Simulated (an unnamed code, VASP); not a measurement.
Two plane-wave programs on MgSe

```
Mg Se
1.0
     4.82935    0.00000    0.00000
    -2.41467    4.18234    0.00000
     0.00000    0.00000    4.65101
Mg Se
1 1
Direct
  0.00000 0.00000 0.37412
  0.00000 0.00000 0.87437
```

Alike in both runs: functional PBE; k mesh 5 × 5 × 3; occupations gaussian, width 0.15 eV; no spin polarisation.

The unnamed code relaxed the structure, and its values are those at the end. VASP's run is a single point on that final structure, the one shown.

```csv
,VASP,unnamed code
version,VASP 6.6.1,unnamed code
potentials or method,"VASP PAW PBE potentials, release 64 (Mg, Se), cutoff 600 eV","scalar-relativistic, plane waves, PAW"
valence electrons in the cell,8,26
```

The unnamed code gave:

| Quantity | Value |
| --- | --- |
| gap on the k mesh at the Fermi level (eV) | 0.72 |
| least direct gap on the mesh (eV) | 0.90 |
| pressure (GPa) | 0.6 |
| rms of the force components (eV/Å) | 0.012 |

Q: What did VASP give for the same quantities?

A: gap on the k mesh at the Fermi level (eV): 0.72; least direct gap on the mesh (eV): 0.89; pressure (GPa): 0.6; rms of the force components (eV/Å): 0.012.

With one functional, cell and mesh, what is left measures potentials, basis and numerics. VASP's potentials hold 8 valence electrons a cell and the unnamed code's 26, so a difference there can come from the potentials and not from the codes.

The k mesh is coarse, so the values compare programs but aren't converged.

Run times:

- unnamed code: 8.9 s of wall time on 1 thread of an AMD EPYC 9R45 (Zen 5), started by `dft run input.yaml --threads 1 --pin off --max-ram 2560MiB --backend cpu --events-out ev --progress --plain --runs-dir out`.

Each run was timed once on a host shared with other jobs, which can slow it. The unnamed code's time covers its whole relaxation, of 15 steps. The unnamed code was a development build. These times show the scale of the cost.
